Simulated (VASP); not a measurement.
# Na2HF (P-6m2) in VASP: elastic constants with PBE

Aim: the elastic constants of Na2HF with PBE.

Program: VASP 6.6.1. These are calculated values, not measurements. Logs are shortened: lines on timing, memory, paths and dates and some standing lists are left out, and cuts for length are marked.

**1. The cell of the first run**

Symmetry: P-6m2, No. 187, hexagonal system. The conventional cell has a = 3.293 Å, b = 3.293 Å, c = 5.780 Å, α = 90.00°, β = 90.00°, γ = 120.00°. Within 3.1 Å of Na (site symmetry 3m) lie 3 F at 2.38 Å and 3 H at 2.40 Å and 2 Na at 2.85 to 2.93 Å. H (site symmetry -6m2) has 6 Na at 2.40 Å and 6 H at 3.29 Å within 3.3 Å. F (site symmetry -6m2) has 6 Na at 2.38 Å within 3.1 Å.

**2. Elastic constants, PBE**

Input file INCAR:

```
PREC = Accurate
ENCUT = 600
EDIFF = 1E-8
ISMEAR = 0
SIGMA = 0.01
LREAL = F
LASPH = T
NELM = 100
ALGO = Normal
ISIF = 3
LWAVE = F
LCHARG = T
GGA = PE
IBRION = 6
NFREE = 2
POTIM = 0.015
NSW = 1
```

Input file KPOINTS:

```
regular mesh
0
Gamma
  9 9 4
```

Input file POSCAR:

```
Na2HF
1.0
    3.2933920025      0.0000000000      0.0000000000
   -1.6466960012      2.8521611388      0.0000000000
    0.0000000000      0.0000000000      5.7797830339
Na H F
2 1 1
Direct
    0.6666666667      0.3333333333      0.2537807712
    0.6666666667      0.3333333333      0.7462192288
    0.0000000000      0.0000000000      0.0000000000
    0.3333333333      0.6666666667      0.5000000000
```

Potentials or basis: VASP PAW PBE potentials, release 64 (Na_pv, H, F).

The run is started by

```sh
$ cat potpaw_PBE.64/Na_pv/POTCAR potpaw_PBE.64/H/POTCAR potpaw_PBE.64/F/POTCAR > POTCAR
$ mpirun -np 1 vasp_std > vasp.out
```

OUTCAR:

```text
PREC = Accurate
   ENCUT = 600
   EDIFF = 1E-8
   ISMEAR = 0
   LREAL = F
   LASPH = T
   NELM = 100
   ISIF = 3
   GGA = PE
   IBRION = 6
   NFREE = 2
   POTIM = 0.015
   NSW = 1

 ion  position               nearest neighbor table
   1  0.667  0.333  0.254-
   2  0.667  0.333  0.746-
   3  0.000  0.000  0.000-
   4  0.333  0.667  0.500-

  LATTYP: Found a hexagonal cell.
 ALAT       =     3.2933920025
 C/A-ratio  =     1.7549635845

  Lattice vectors:

 A1 = (   3.2933920025,   0.0000000000,   0.0000000000)
 A2 = (  -1.6466960012,   2.8521611388,   0.0000000000)
 A3 = (   0.0000000000,   0.0000000000,   5.7797830339)

Analysis of symmetry for initial positions (statically):
=====================================================================
 Subroutine PRICEL returns:
 Original cell was already a primitive cell.

 Routine SETGRP: Setting up the symmetry group for a
 hexagonal supercell.

 Subroutine GETGRP returns: Found 12 space group operations
 (whereof 12 operations were pure point group operations)
 out of a pool of 24 trial point group operations.

The static configuration has the point symmetry D_3h.

Analysis of symmetry for dynamics (positions and initial velocities):
=====================================================================
 Subroutine PRICEL returns:
 Original cell was already a primitive cell.

 Routine SETGRP: Setting up the symmetry group for a
 hexagonal supercell.

 Subroutine GETGRP returns: Found 12 space group operations
 (whereof 12 operations were pure point group operations)
 out of a pool of 24 trial point group operations.

The dynamic configuration has the point symmetry D_3h.

 Subroutine INISYM returns: Found 12 space group operations
 (whereof 12 operations are pure point group operations),
 and found     1 'primitive' translations

----------------------------------------------------------------------------------------

                                     Primitive cell

  volume of cell :      54.2911

  direct lattice vectors                    reciprocal lattice vectors
     3.293392003  0.000000000  0.000000000     0.303638316  0.175305663  0.000000000
    -1.646696001  2.852161139  0.000000000     0.000000000  0.350611326  0.000000000
     0.000000000  0.000000000  5.779783034     0.000000000  0.000000000  0.173016875

  length of vectors
     3.293392003  3.293392002  5.779783034     0.350611326  0.350611326  0.173016875

  position of ions in fractional coordinates (direct lattice)
     0.666666667  0.333333333  0.253780771
     0.666666667  0.333333333  0.746219229
     0.000000000  0.000000000  0.000000000
     0.333333333  0.666666667  0.500000000

  ion indices of the primitive-cell ions
   primitive index   ion index
                 1           1
                 2           2
                 3           3
                 4           4

----------------------------------------------------------------------------------------

 KPOINTS: regular mesh

Automatic generation of k-mesh.
 Grid dimensions read from file:
 generate k-points for:    9    9    4

 Generating k-lattice:

  Cartesian coordinates                     Fractional coordinates (reciprocal lattice)
     0.033737591  0.019478407  0.000000000     0.111111111 -0.000000000  0.000000000
     0.000000000  0.038956814  0.000000000     0.000000000  0.111111111  0.000000000
     0.000000000  0.000000000  0.043254219     0.000000000  0.000000000  0.250000000

  Length of vectors
     0.038956814  0.038956814  0.043254219

  Shift w.r.t. Gamma in fractional coordinates (k-lattice)
     0.000000000  0.000000000  0.000000000

 Subroutine IBZKPT returns following result:
 ===========================================

[... 69 lines left out ...]
  Fermi-wavevector in a.u.,A,eV,Ry     =   1.211452  2.289311 19.968112  1.467615
  Thomas-Fermi vector in A             =   2.346967
   LORBIT       =      0    0 simple, 1 ext, 2 COOP (PROOUT), +10 PAW based schemes
   GGA     = PE    functional components
   LHFCALC =     F    Hartree Fock is set to
   AEXX    =    0.0000 exact exchange contribution
   IVDW    =     0    specifies the selected vdW correction
   LEPSILON=     F    determine dielectric tensor
   LRPA    =     F    only Hartree local field effects (RPA)
 finite differences with symmetry
 non-spin polarized calculation
 Gauss-broadening in eV      SIGMA  =   0.01
  energy-cutoff  :      600.00
  volume of cell :       54.29
 maximum number of plane-waves:      1841
 NGX is ok and might be reduce to    28

--------------------------------------- Ionic step        1  -------------------------------------------

 number of electron      21.9999987 magnetization

 Free energy of the ion-electron system (eV)
  ---------------------------------------------------
  ext. energy  EPLUGINS =         0.00000000
  ---------------------------------------------------
  free energy    TOTEN  =       -13.46407418 eV

  energy without entropy =      -13.46407418  energy(sigma->0) =      -13.46407418

------------------------ aborting loop because EDIFF is reached ----------------------------------------

  FORCE on cell =-STRESS in cart. coord.  units (eV):
  Direction    XX          YY          ZZ          XY          YZ          ZX
  --------------------------------------------------------------------------------------
  -------------------------------------------------------------------------------------
  Total       -0.0394104     -0.0394104     -0.0375566     -0.0000000     -0.0000000      0.0000000
  in kB       -1.1630327     -1.1630327     -1.1083282     -0.0000000     -0.0000000      0.0000000
  external PRESSURE =      -1.1447979 kB  Pullay stress =       0.0000000 kB
[... 95 lines left out ...]
  FREE ENERGIE OF THE ION-ELECTRON SYSTEM (eV)
  ---------------------------------------------------
  free  energy   TOTEN  =       -13.4620267306 eV

  energy  without entropy=      -13.4620267306  energy(sigma->0) =      -13.46202673

[... ionic steps 4 to 22 ...]

--------------------------------------- Ionic step       23  -------------------------------------------

 number of electron      21.9999987 magnetization

------------------------ aborting loop because EDIFF is reached ----------------------------------------
[... 71 lines left out ...]
--------------------------------------- Ionic step       25  -------------------------------------------

 number of electron      21.9999989 magnetization

 Free energy of the ion-electron system (eV)
  ---------------------------------------------------
  ext. energy  EPLUGINS =         0.00000000
  ---------------------------------------------------
  free energy    TOTEN  =       -13.46370108 eV

  energy without entropy =      -13.46370108  energy(sigma->0) =      -13.46370108

 E-fermi :  -0.2056     XC(G=0):  -8.3188

 val. band max:       -0.3155991656   @ k =   0.3333   0.3333   0.0000
 cond. band min:       2.8789049780   @ k =   0.0000   0.0000   0.5000
 fundamental gap:      3.1945041436
 Fermi energy:        -0.2056340326

 k-point     1 :       0.0000    0.0000    0.0000
  band No.  band energies     occupation
      1     -22.9397      2.00000
      2     -22.5054      2.00000
      3     -22.5054      2.00000
      4     -22.4477      2.00000
      5     -22.4477      2.00000
      6     -22.4420      2.00000
      7     -21.8137      2.00000
      8      -4.0398      2.00000
      9      -3.1784      2.00000
     10      -3.1784      2.00000
     11      -2.9577      2.00000
     12       4.9863      0.00000
     13       5.3396      0.00000
     14      10.9977      0.00000
[... 401 lines left out ...]
      2     -22.6063      2.00000
      3     -22.5733      2.00000
      4     -22.5378      2.00000
      5     -22.5151      2.00000
      6     -22.4539      2.00000
      7     -21.7089      2.00000
      8      -3.9760      2.00000
      9      -3.9132      2.00000
     10      -3.6574      2.00000
     11      -0.3345      2.00000
     12       5.5923      0.00000
     13       6.4464      0.00000
     14       7.7356      0.00000
     15      10.2060      0.00000

 [... further k-points ...]

------------------------ aborting loop because EDIFF is reached ----------------------------------------

  FORCE on cell =-STRESS in cart. coord.  units (eV):
  Direction    XX          YY          ZZ          XY          YZ          ZX
  --------------------------------------------------------------------------------------
  -------------------------------------------------------------------------------------
  Total       -0.0381719     -0.0381719     -0.0366528     -0.0000000      0.0000000      0.0000000
  in kB       -1.1264835     -1.1264835     -1.0816552     -0.0000000      0.0000000      0.0000000
  external PRESSURE =      -1.1115407 kB  Pullay stress =       0.0000000 kB
[... 19 lines left out ...]
  FREE ENERGIE OF THE ION-ELECTRON SYSTEM (eV)
  ---------------------------------------------------
  free  energy   TOTEN  =       -13.4637010801 eV

  energy  without entropy=      -13.4637010801  energy(sigma->0) =      -13.46370108

 INTERNAL STRAIN TENSORS FROM STRAINED CELLS
 ============================================

 INTERNAL STRAIN TENSOR FOR ION    1 for displacements in x,y,z  (eV/Angst):
          X           Y           Z          XY          YZ          ZX
  --------------------------------------------------------------------------------
  x     0.00000    -0.00000    -0.00000     0.24924     0.00000     0.48815
  y     0.24892    -0.24768    -0.00000     0.00002     0.49217     0.00005
  z     0.82621     0.82780     1.34510     0.00042    -0.00074     0.00013

 INTERNAL STRAIN TENSORS FROM DISPLACED ATOMS
 ============================================

 INTERNAL STRAIN TENSOR FOR ION    1 for displacements in x,y,z  (eV/Angst):
          X           Y           Z          XY          YZ          ZX
  --------------------------------------------------------------------------------
  x     0.00000    -0.00000     0.00000     0.24855     0.00000     0.48608
  y     0.24855    -0.24855     0.00000    -0.00000     0.48608     0.00000
  z     0.84867     0.84867     1.36412     0.00000     0.00000     0.00000

 INTERNAL STRAIN TENSOR FOR ION    4 for displacements in x,y,z  (eV/Angst):
          X           Y           Z          XY          YZ          ZX
  --------------------------------------------------------------------------------
  x    -0.00000     0.00000     0.00000    -0.68207     0.00000     0.00000
  y    -0.68207     0.68207     0.00000     0.00000     0.00000     0.00000
  z     0.00000     0.00000     0.00000     0.00000     0.00000    -0.00000

 Eigenvectors and eigenvalues of the dynamical matrix
 ----------------------------------------------------

   1 f  =   24.256710 THz   152.409401 2PiTHz  809.116737 cm-1   100.317645 meV
             X         Y         Z           dx          dy          dz
      1.646696  0.950720  1.466798     0.000000    0.000000   -0.037086
      1.646696  0.950720  4.312985     0.000000    0.000000   -0.037086
      0.000000  0.000000  0.000000     0.000000   -0.000000    0.988232
     -0.000000  1.901441  2.889892    -0.000000    0.000000   -0.143688
[... 71 lines left out ...]
  12 f/i=    0.022026 THz     0.138394 2PiTHz    0.734711 cm-1     0.091093 meV
             X         Y         Z           dx          dy          dz
      1.646696  0.950720  1.466798    -0.000000    0.000000    0.590990
      1.646696  0.950720  4.312985    -0.000000    0.000000    0.590990
      0.000000  0.000000  0.000000    -0.000000    0.000000    0.122187
     -0.000000  1.901441  2.889892    -0.000000    0.000000    0.535287

--------------------------------------------------------------------------------------------------------

 ELASTIC MODULI CONTR FROM IONIC RELAXATION (kBar)
 Direction    XX          YY          ZZ          XY          YZ          ZX
 --------------------------------------------------------------------------------
 XX         -14.2946      2.6116     -9.3894     -0.0000      0.0000     -0.0000
 YY           2.6116    -14.2946     -9.3894     -0.0000     -0.0000      0.0000
 ZZ          -9.3894     -9.3894    -15.0923     -0.0000      0.0000     -0.0000
 XY          -0.0000     -0.0000     -0.0000     -8.4531      0.0000      0.0000
 YZ           0.0000     -0.0000      0.0000      0.0000    -17.1609     -0.0000
 ZX          -0.0000      0.0000     -0.0000      0.0000     -0.0000    -17.1609
 --------------------------------------------------------------------------------

 TOTAL ELASTIC MODULI (kBar)
 Direction    XX          YY          ZZ          XY          YZ          ZX
 --------------------------------------------------------------------------------
 XX         659.4539    196.1159     49.0733      0.0000      0.0000     -0.0000
 YY         196.1159    659.4539     49.0733      0.0000     -0.0000      0.0000
 ZZ          49.0733     49.0733    908.7509      0.0000      0.0000      0.0000
 XY           0.0000      0.0000      0.0000    231.6690      0.0000      0.0000
 YZ           0.0000     -0.0000      0.0000      0.0000    109.7708      0.0000
 ZX          -0.0000      0.0000      0.0000      0.0000      0.0000    109.7707
 --------------------------------------------------------------------------------
```

Wall time 38 min (1 thread of Intel Xeon 8259CL, shared host); peak memory 0.39 GiB.

Results:

- Voigt bulk modulus: 31 GPa
- Highest phonon frequency at Γ, LO-TO splitting left out: 809 cm⁻¹

Phonon frequencies in cm⁻¹ (negative: imaginary):
| q point | frequencies |
| --- | --- |
| (0.000, 0.000, 0.000) | -1 0 0 98 98 187 187 222 293 528 528 809 |

Elastic tensor in Voigt notation (GPa, in the Cartesian axes of the cell as first typed):
```
66 19  5  0  0  0
19 66  5  0  0  0
 5  5 91  0  0  0
 0  0  0 11  0  0
 0  0  0  0 11  0
 0  0  0  0  0 23
```

Clamped-ion elastic tensor (GPa):
```
67 19  6  0  0  0
19 67  6  0  0  0
 6  6 92  0  0  0
 0  0  0 13  0  0
 0  0  0  0 13  0
 0  0  0  0  0 24
```

On the elastic constants: the cell is under a tension of 0.11 GPa (a pressure of −0.11 GPa), the mean of the first three numbers on OUTCAR's first "in kB" line. By convention, VASP's IBRION = 6 tables give the curvature of the energy in logarithmic strain, while the moduli and stability follow from the slopes of stress against strain. In a stressed cell the two differ by the pressure in the nine constants of the upper-left block (C11, C12, …, C33). So 0.11 GPa was taken from those nine, and the others, such as C44, are unchanged. The table in the OUTCAR excerpt is as VASP printed it.
